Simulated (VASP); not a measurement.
# Cr (P6_3/mmc) in VASP: further runs, part 2 of 2

VASP 6.6.1. Earlier steps stand in the parts before.

### 4 Single point, PBEsol, collinear spin, ferromagnetic start

This run uses another cell than the first one, of 11.50 Å³/atom.

INCAR

```
SYSTEM = Cr
PREC = Accurate ; ENCUT = 520
EDIFF = 1E-6 ; ISMEAR = -1
SIGMA = 0.1 ; LREAL = .FALSE.
LASPH = .TRUE. ; NELM = 150
ALGO = Normal ; ISIF = 2
LWAVE = .FALSE. ; LCHARG = .FALSE.
ISPIN = 2 ; MAGMOM = 2 2
LORBIT = 11 ; LMAXMIX = 4
GGA = PS ; NBANDS = 23
```

KPOINTS

```
Automatic mesh
0
G
  19 19 10
  0 0 0
```

POSCAR

```
Cr
1.0
    2.4604862232      0.0000000000      0.0000000000
   -1.2302431116      2.1308435749      0.0000000000
    0.0000000000      0.0000000000      4.3850945120
Cr
2
Direct
    0.3333333333      0.6666666667      0.2500000000
    0.6666666667      0.3333333333      0.7500000000
```

The run is started by

```console
$ cat potpaw_PBE.64/Cr_pv/POTCAR > POTCAR
$ mpirun -np 1 vasp_std > vasp.out
```

It took 4.1 min on 1 thread of Oxide Virtual Turin-like, shared host; peak memory 0.24 GiB.

The run converged. Its results:

```yaml
Free_energy: -19.6972 eV
Pressure: -0.5 GPa
Band_gap_on_the_k_mesh: zero (filled and empty bands overlap)
Net_moment: 0.00 μB per cell
Valence_electrons_inside_the_program's_atomic_spheres: Cr 11.09
```

Stress tensor (GPa, compression positive):
```
-0.58  0.00  0.00
 0.00 -0.58  0.00
 0.00  0.00 -0.42
```

Levels at points of the mesh, in eV from the Fermi level:
Spin up:
```csv
k point,band 9,band 10,band 11,band 12,band 13,band 14,band 15,band 16
"(0.00, 0.00, 0.00)",-1.23,-0.38,-0.38,-0.17,-0.02,-0.02,1.09,1.09
"(0.00, 0.00, 0.50)",-1.65,-1.65,-0.35,-0.35,-0.35,-0.35,1.87,1.87
```
Spin down:
```tsv
k point	band 9	band 10	band 11	band 12	band 13	band 14	band 15	band 16
(0.00, 0.00, 0.00)	-1.23	-0.38	-0.38	-0.17	-0.02	-0.02	1.09	1.09
(0.00, 0.00, 0.50)	-1.65	-1.65	-0.36	-0.36	-0.36	-0.36	1.87	1.87
```

Caveat: an empty level that is flat over the whole mesh marks a ghost state of the potentials, not a band; the moments typed at the start vanished in this run; the PAW data sets were made with another functional, which shifts forces and pressure a little.

### 5 Single point, PBEsol, collinear spin, ferromagnetic start

This run uses another cell than the first one, of 11.50 Å³/atom.

INCAR

```
SYSTEM = Cr
  PREC = Accurate
  ENCUT = 520
  EDIFF = 1E-6
  ISMEAR = -1
  SIGMA = 0.1
  LREAL = .FALSE.
  LASPH = .TRUE.
  NELM = 150
  ALGO = Normal
  ISIF = 2
  LWAVE = .FALSE.
  LCHARG = .FALSE.
  ISPIN = 2
  MAGMOM = 2 2
  LORBIT = 11
  LMAXMIX = 4
  GGA = PS
  NBANDS = 23
```

KPOINTS is that of step 4.

POSCAR

```
Cr
1.0
    2.4604862232      0.0000000000      0.0000000000
   -1.2302431116      2.1308435750      0.0000000000
    0.0000000000      0.0000000000      4.3850945120
Cr
2
Direct
    0.3333333333      0.6666666667      0.2500000000
    0.6666666667      0.3333333333      0.7500000000
```

The run is started by

```console
$ cat potpaw_PBE.64/Cr_pv/POTCAR > POTCAR
$ mpirun -np 1 vasp_std > vasp.out
```

Wall time 5 min (1 thread of Oxide Virtual Turin-like, shared host); peak memory 0.24 GiB.

The run converged. Its results:

```
Free energy                                           : -19.6972 eV
Pressure                                              : -0.5 GPa
Band gap on the k mesh                                : zero (filled and empty bands overlap)
Net moment                                            : 0.00 μB per cell
Valence electrons inside the program's atomic spheres : Cr 11.09
```

Stress tensor (GPa, compression positive):
```
-0.58  0.00  0.00
 0.00 -0.58  0.00
 0.00  0.00 -0.42
```

Levels at points of the mesh, in eV from the Fermi level:
Spin up:
```csv
k point,band 9,band 10,band 11,band 12,band 13,band 14,band 15,band 16
"(0.00, 0.00, 0.00)",-1.23,-0.38,-0.38,-0.17,-0.02,-0.02,1.09,1.09
"(0.00, 0.00, 0.50)",-1.65,-1.65,-0.35,-0.35,-0.35,-0.35,1.87,1.87
```
Spin down:
```
           k point  band 8  band 9  band 10  band 11  band 12  band 13  band 14  band 15  band 16  band 17
(0.00, 0.00, 0.00)   -4.19   -1.23    -0.38    -0.38    -0.17    -0.02    -0.02     1.09     1.09     2.29
(0.00, 0.00, 0.50)   -5.71   -1.65    -1.65    -0.36    -0.36    -0.36    -0.36     1.87     1.87     1.87
```

Caveat: an empty level that is flat over the whole mesh marks a ghost state of the potentials, not a band; the moments typed at the start vanished in this run; the PAW data sets were made with another functional, which shifts forces and pressure a little.

### 6 Single point, PBEsol, collinear spin, ferromagnetic start (11.50 Å³/atom)

This run uses another cell than the first one, of 11.50 Å³/atom.

INCAR

```
  PREC = Accurate
  ENCUT = 520
  EDIFF = 1E-6
  ISMEAR = -1
  SIGMA = 0.1
  LREAL = False
  LASPH = True
  NELM = 150
  ALGO = Normal
  ISIF = 2
  LWAVE = False
  LCHARG = False
  ISPIN = 2
  MAGMOM = 2 2
  LORBIT = 11
  LMAXMIX = 4
  GGA = PS
  NBANDS = 23
```

KPOINTS

```
regular mesh
0
Gamma
  19 19 10
```

POSCAR is that of step 5.

Potentials or basis: VASP PAW PBE potentials, release 64 (Cr_pv).

The run is started by

```console
$ cat potpaw_PBE.64/Cr_pv/POTCAR > POTCAR
$ mpirun -np 1 vasp_std > vasp.out
```

OUTCAR:

```text
PREC = Accurate
   ENCUT = 520
   EDIFF = 1E-6
   ISMEAR = -1
   LREAL = False
   LASPH = True
   NELM = 150
   ISIF = 2
   ISPIN = 2
   LORBIT = 11
   GGA = PS

 ion  position               nearest neighbor table
   1  0.333  0.667  0.250-   2 2.61   2 2.61   2 2.61   2 2.61   2 2.61   2 2.61
   2  0.667  0.333  0.750-   1 2.61   1 2.61   1 2.61   1 2.61   1 2.61   1 2.61

  LATTYP: Found a hexagonal cell.
 ALAT       =     2.4604862232
 C/A-ratio  =     1.7822064886

  Lattice vectors:

[... 1467 lines left out ...]
  external PRESSURE =      -5.2870334 kB  Pullay stress =       0.0000000 kB

 VOLUME and BASIS-vectors are now :
 -----------------------------------------------------------------------------
  energy-cutoff  :      520.00
  volume of cell :       22.99
      direct lattice vectors                 reciprocal lattice vectors
     2.460486223  0.000000000  0.000000000     0.406423735  0.234648853  0.000000000
    -1.230243112  2.130843575  0.000000000     0.000000000  0.469297705  0.000000000
     0.000000000  0.000000000  4.385094512     0.000000000  0.000000000  0.228045256

 POSITION                                       TOTAL-FORCE (eV/Angst)
 -----------------------------------------------------------------------------------
     -0.00000      1.42056      1.09627         0.000000     -0.000000      0.000000
      1.23024      0.71028      3.28882        -0.000000      0.000000      0.000000
 -----------------------------------------------------------------------------------
    total drift:                               -0.000000      0.000000     -0.000000

  FREE ENERGIE OF THE ION-ELECTRON SYSTEM (eV)
  ---------------------------------------------------
  free  energy   TOTEN  =       -19.6971818759 eV

  energy  without entropy=      -19.5936365878  energy(sigma->0) =      -19.64540923

 total charge

# of ion       s       p       d       tot
------------------------------------------
    1        0.444   6.394   4.255  11.094
    2        0.444   6.394   4.255  11.094
--------------------------------------------------
tot          0.887  12.789   8.511  22.187

 magnetization (x)

# of ion       s       p       d       tot
------------------------------------------
    1       -0.000  -0.000  -0.000  -0.001
    2       -0.000  -0.000  -0.000  -0.001
--------------------------------------------------
tot         -0.000  -0.000  -0.001  -0.001
```

OSZICAR:

```text
N       E                     dE             d eps       ncg     rms          rms(c)
DAV:   1     0.240544846182E+03    0.24054E+03   -0.13757E+04 22232   0.132E+03
DAV:   2    -0.140690475945E+02   -0.25461E+03   -0.24544E+03 22591   0.381E+02
DAV:   3    -0.220390110763E+02   -0.79700E+01   -0.79079E+01 28072   0.789E+01
DAV:   4    -0.221070229445E+02   -0.68012E-01   -0.67951E-01 23247   0.745E+00
DAV:   5    -0.221078541291E+02   -0.83118E-03   -0.83109E-03 23543   0.773E-01    0.214E+01
DAV:   6    -0.195673914752E+02    0.25405E+01   -0.98214E+00 25083   0.357E+01    0.466E+00
DAV:   7    -0.196940011722E+02   -0.12661E+00   -0.30471E-01 24096   0.484E+00    0.319E+00
DAV:   8    -0.196993234425E+02   -0.53223E-02   -0.64409E-03 24047   0.824E-01    0.121E+00
DAV:   9    -0.196968915218E+02    0.24319E-02   -0.53567E-03 24544   0.669E-01    0.284E-01
DAV:  10    -0.196971437727E+02   -0.25225E-03   -0.13853E-03 23690   0.323E-01    0.843E-02
DAV:  11    -0.196971759175E+02   -0.32145E-04   -0.46065E-05 24131   0.704E-02    0.309E-02
DAV:  12    -0.196971816484E+02   -0.57309E-05   -0.58066E-06 25104   0.190E-02    0.137E-02
DAV:  13    -0.196971818759E+02   -0.22754E-06   -0.11054E-06 16505   0.904E-03
   1 F= -.19697182E+02 E0= -.19645409E+02  d E =-.103545E+00  mag=    -0.0003
```

stdout:

```text
POSCAR found type information on POSCAR Cr
 POSCAR found :  1 types and       2 ions
 scaLAPACK will be used
 -----------------------------------------------------------------------------
|                                                                             |
|                                                                             |
|     You enforced a specific xc type in the INCAR file but a different       |
|     I HOPE YOU KNOW WHAT YOU ARE DOING!                                     |
|                                                                             |
 -----------------------------------------------------------------------------

 LDA part: xc-table for (Slater+PW92), standard interpolation
 POSCAR, INCAR and KPOINTS ok, starting setup
 FFT: planning ... GRIDC
 FFT: planning ... GRID_SOFT
 FFT: planning ... GRID
 WAVECAR not read
 entering main loop
```

It took 4.1 min on 1 thread of Oxide Virtual Turin-like, shared host; peak memory 0.24 GiB.

Results:

| Item | Value |
| --- | --- |
| Free energy | -19.6972 eV |
| Pressure | -0.5 GPa |
| Band gap on the k mesh | zero (filled and empty bands overlap) |
| Net moment | 0.00 μB per cell |
| Valence electrons inside the program's atomic spheres | Cr 11.09 |

Stress tensor (GPa, compression positive):
```
-0.58  0.00  0.00
 0.00 -0.58  0.00
 0.00  0.00 -0.42
```

Caveat: an empty level that is flat over the whole mesh marks a ghost state of the potentials, not a band; the moments typed at the start vanished in this run; the PAW data sets were made with another functional, which shifts forces and pressure a little.
